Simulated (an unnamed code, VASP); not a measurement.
MgO in VASP and in the unnamed code

```
Mg O
1.0
     3.37500    0.00000    0.00000
    -1.68750    2.92284    0.00000
     0.00000    0.00000   28.00000
Mg O
1 1
Direct
  0.33333 0.66667 0.50255
  0.66667 0.33333 0.49745
```

Alike in both runs: task single point; functional LDA; k mesh 9 × 9 × 1; occupations gaussian, width 0.02 eV; no spin polarisation.

|  | VASP | unnamed code |
| --- | --- | --- |
| version | VASP 6.6.1 | unnamed code |
| potentials or method | VASP PAW LDA potentials, release 64 (Mg, O), cutoff 520 eV | scalar-relativistic, plane waves, PAW |
| valence electrons in the cell | 8 | 16 |

```csv
,VASP,unnamed code,unnamed code less VASP
gap on the k mesh at the Fermi level (eV),3.01,3.01,+0.007
least direct gap on the mesh (eV),3.38,3.38,+0.003
rms of the force components (eV/Å),0.470,0.461,-0.0091
```

LDA's correlation is that of Perdew and Zunger in VASP and of Perdew and Wang (1992) in the unnamed code. Atom by atom the forces differ by 0.009 eV/Å (rms over components). VASP's potentials hold 8 valence electrons a cell and the unnamed code's 16, so a difference there can come from the potentials and not from the codes.

Time and hardware:

- unnamed code: 0.67 s of wall time on 4 threads of an Intel Xeon 6975P-C (Granite Rapids), started by `dft run input.yaml --threads 4 --pin off --max-ram 12288MiB --backend cpu --events-out ev --progress --plain --runs-dir out`.

Each time is that of a single run on a host shared with other jobs, which can slow it. A time includes anything else that the run computed. The unnamed code was a development build. These times show the scale of the cost.
